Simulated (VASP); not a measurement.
# Er5Br: relaxation of cell and atoms with PBE

Er5Br:

```
CELL_PARAMETERS angstrom
5.85248 0.00000 0.00000
-2.92624 5.06840 0.00000
0.00000 0.00000 6.23584
ATOMIC_POSITIONS crystal
Er 0.33333 0.66667 0.00000
Er 0.66667 0.33333 0.00000
Er 0.33333 0.66667 0.50000
Er 0.66667 0.33333 0.50000
Er 0.00000 0.00000 0.50000
Br 0.00000 0.00000 0.00000
```

The cell was generated, and may not be a known phase.

```yaml
Program: VASP 6.6.1
Task: relaxation of cell and atoms
Functional: PBE
Potentials_or_basis: VASP PAW PBE potentials, release 64 (Er_3, Br), 4f in core
Cutoff: 500 eV
k_mesh: 6 × 6 × 6
Occupations: gaussian, width 0.1 eV
Spin: no spin polarisation
Dipole_correction: no
Further_INCAR_settings: ALGO = Normal; EDIFF = 1e-07; IBRION = 2; EDIFFG = -0.01; NSW = 100; ISIF = 3
```

| Property | Result |
| --- | --- |
| Relaxed volume | 31.04 Å³/atom |
| Relaxed cell | a = 5.866 Å, b = 5.866 Å, c = 6.250 Å, α = 90.00°, β = 90.00°, γ = 120.00° |
| Space group after relaxing (to 0.1 Å) | P6/mmm (No. 191) |
| Energy gained by relaxing | 0.2 meV/atom |
| Ionic steps | 2 |
| Pressure after relaxing | 0.0 GPa |
| Band gap on the k mesh | zero (bands 26 and 27 overlap by 0.49 eV) |

Step by step:
```
step  energy change (eV)  largest force (eV/Å)  pressure (GPa)  volume (Å³)
   1              0.0000                0.0000            0.25       184.97
   2             -0.0011                0.0000            0.01       186.27
```

Final structure:
```cif
data_structure
_symmetry_space_group_name_H-M 'P 1'
_symmetry_Int_Tables_number 1
_cell_length_a 5.8664
_cell_length_b 5.8664
_cell_length_c 6.2499
_cell_angle_alpha 90.000
_cell_angle_beta 90.000
_cell_angle_gamma 120.000
_cell_volume 186.27
loop_
_atom_site_label
_atom_site_type_symbol
_atom_site_fract_x
_atom_site_fract_y
_atom_site_fract_z
_atom_site_occupancy
Er1 Er 0.33333 0.66667 0.00000 1
Er2 Er 0.66667 0.33333 0.00000 1
Er3 Er 0.33333 0.66667 0.50000 1
Er4 Er 0.66667 0.33333 0.50000 1
Er5 Er 0.00000 0.00000 0.50000 1
Br1 Br 0.00000 0.00000 0.00000 1
```

Levels at points of the mesh, in eV from the Fermi level:
| k point | band 22 | band 23 | band 24 | band 25 | band 26 | band 27 | band 28 | band 29 | band 30 | band 31 |
| --- | --- | --- | --- | --- | --- | --- | --- | --- | --- | --- |
| (0.00, 0.00, 0.00) | -0.75 | -0.75 | -0.66 | -0.27 | -0.01 | -0.01 | 0.03 | 0.03 | 0.82 | 0.82 |
| (0.50, 0.00, 0.00) | -1.64 | -1.55 | -0.70 | -0.52 | -0.18 | 0.07 | 0.09 | 0.14 | 0.51 | 1.04 |
| (0.00, 0.00, 0.50) | -0.38 | -0.38 | -0.04 | -0.04 | 0.26 | 0.26 | 0.83 | 0.90 | 1.28 | 1.28 |
| (0.50, 0.00, 0.50) | -1.35 | -1.21 | -0.70 | -0.47 | -0.32 | 0.13 | 0.56 | 0.83 | 1.09 | 1.35 |

Run time: 7 min on 1 thread of Intel(R) Xeon(R) Platinum 8375C CPU @ 2.90GHz (Ice Lake), with other jobs on the host, peak memory 0.41 GiB.

Caveat: spin-orbit coupling is left out, which moves the levels of the heavy elements; the 4f electrons are frozen in the core, so they carry no moment and show no levels; the run has no spin polarisation. Spin polarisation is off, so any magnetic state and its effect on volume and gap are missing.
